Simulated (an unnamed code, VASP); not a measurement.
## Al3SiNO in VASP and in the unnamed code

```xyz
6
Lattice="3.5906 0.0000 0.0000 0.0000 4.7696 0.0000 -0.4412 0.0000 5.0825" Properties=species:S:1:pos:R:3 pbc="T T T"
Al    2.7922    0.0000    3.8142
Al    0.3572    0.0000    1.2683
Al   -0.2206    2.3848    2.5413
Si    0.0000    2.3848    0.0000
N     1.7953    2.3848    0.0000
O     1.5747    0.0000    2.5413
```

Change from the starting cell: species swapped into the LaAlCuNi3 type (P2/m, No. 10).

Alike in both runs: task relaxation of cell and atoms; functional PBE; k mesh 6 × 4 × 4; occupations gaussian, width 0.1 eV; no spin polarisation.

```csv
,VASP,unnamed code
version,VASP 6.6.1,unnamed code
potentials or method,"VASP PAW PBE potentials, release 64 (Al, Si, N, O)","scalar-relativistic, plane waves, PAW"
plane-wave cutoff (eV),600,420
valence electrons in the cell,24,24
```

```tsv
	VASP	unnamed code	unnamed code less VASP
gap on the k mesh at the Fermi level, each at its own relaxed structure (eV)	none	none	-
relaxed volume (Å³/atom)	14.79	14.79	+0.002
relaxed length of the cell vector where the two differ most in proportion (Å)	3.584	3.589	+0.0050
```

A gap of «none» marks a metal or a gap that the smearing closes.

Run times:

- unnamed code: 21 s of wall time on 1 thread of an Arm Neoverse V2, started by `dft run input.yaml --threads 1 --pin off --max-ram 2560MiB --backend cpu --events-out ev --progress --plain --runs-dir out`.

Each run was timed once on a host shared with other jobs, which can slow it. The unnamed code's time covers its whole relaxation, of 6 steps. The unnamed code was a development build. These times show the scale of the cost.
